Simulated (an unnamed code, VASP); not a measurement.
# Two plane-wave programs on TiSe

```xyz
6
Lattice="5.2070 0.0000 0.0000 -2.6035 4.5094 0.0000 0.0000 0.0000 7.9619" Properties=species:S:1:pos:R:3 pbc="T T T"
Ti    2.6035    0.0000    3.9810
Ti   -1.3018    2.2547    3.9810
Ti    1.3018    2.2547    3.9810
Se    0.0000    0.0000    1.1705
Se    0.0000    0.0000    6.7914
Se    0.0000    0.0000    3.9810
```

Alike in both runs: functional PBE; k mesh 12 × 12 × 6; occupations gaussian, width 0.1 eV; no spin polarisation.

The unnamed code relaxed the structure, and its values are those at the end. VASP's run is a single point on that final structure, the one shown.

|  | VASP | unnamed code |
| --- | --- | --- |
| version | VASP 6.6.1 | unnamed code |
| potentials or method | VASP PAW PBE potentials, release 64 (Ti_sv, Se) | scalar-relativistic, plane waves, PAW |
| plane-wave cutoff (eV) | 500 | 420 |
| valence electrons in the cell | 54 | 84 |

The unnamed code gave:

| Item | Value |
| --- | --- |
| gap on the k mesh at the Fermi level (eV) | none |
| pressure (GPa) | 0.0 |
| rms of the force components (eV/Å) | 0.002 |

Task: What did VASP give for the same quantities?

Result: gap on the k mesh at the Fermi level (eV): none; pressure (GPa): 0.0; rms of the force components (eV/Å): 0.004.

A gap of «none» marks a metal or a gap that the smearing closes. The functional is the same, so the differences come from potentials, cutoffs and numerics. VASP's potentials hold 54 valence electrons a cell and the unnamed code's 84, so a difference there can come from the potentials and not from the codes.

Run times:

- unnamed code: 97 s of wall time on 1 thread of an Arm Neoverse V1, started by `dft run input.yaml --threads 1 --pin off --max-ram 2560MiB --backend cpu --events-out ev --progress --plain --runs-dir out`.

Each run was timed once on a host shared with other jobs, which can slow it. The unnamed code's time covers its whole relaxation, of 2 steps. The unnamed code was a development build.
